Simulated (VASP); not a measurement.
Here is a VASP 6.6.1 calculation.

INCAR

```
PREC = Accurate
ENCUT = 520
EDIFF = 1E-8
ISMEAR = -1
SIGMA = 0.05
LREAL = False
LASPH = True
NELM = 80
ALGO = Normal
ISIF = 2
LWAVE = False
LCHARG = False
LEFG = True
NBANDS = 16
```

KPOINTS

```
regular mesh
0
Gamma
  8 8 8
```

The input POSCAR:

```
Te
1.0
    4.2621412146     -2.3869037689      0.0000000000
    4.2621412146      2.3869037689      0.0000000000
   -0.1313139325      0.0000000000      3.9835583797
Te
3
Direct
    0.6760000000      0.6760000000      0.6750000000
    0.3240000000      0.3240000000      0.3250000000
    0.0000000000      0.0000000000      0.0000000000
```

Potentials or basis: VASP PAW LDA potentials, release 64 (Te).

Launch:

```bash
$ cat potpaw_LDA.64/Te/POTCAR > POTCAR
$ mpirun -np 1 vasp_std > vasp.out
```

(1) Predict the band gap on the k mesh.

(2) What does it give for the largest force?

(3) What does it give for the pressure?

Answers

(1) zero (bands 9 and 10 overlap by 3.31 eV).

(2) 0.409 eV/Å.

(3) 3.2 GPa.

Caveat: the cell stands under pressure; without QUAD_EFG the Cq values of the log hold for a quadrupole moment of 1 mb, not for the nuclei; spin-orbit coupling is left out, which moves the levels of the heavy elements.

The VASP run behind this (3 atoms in its input) took 93 s of wall time on one MPI rank of Intel Xeon Platinum 8275CL (Skylake/Cascade Lake). The host was shared, so the time is rough.
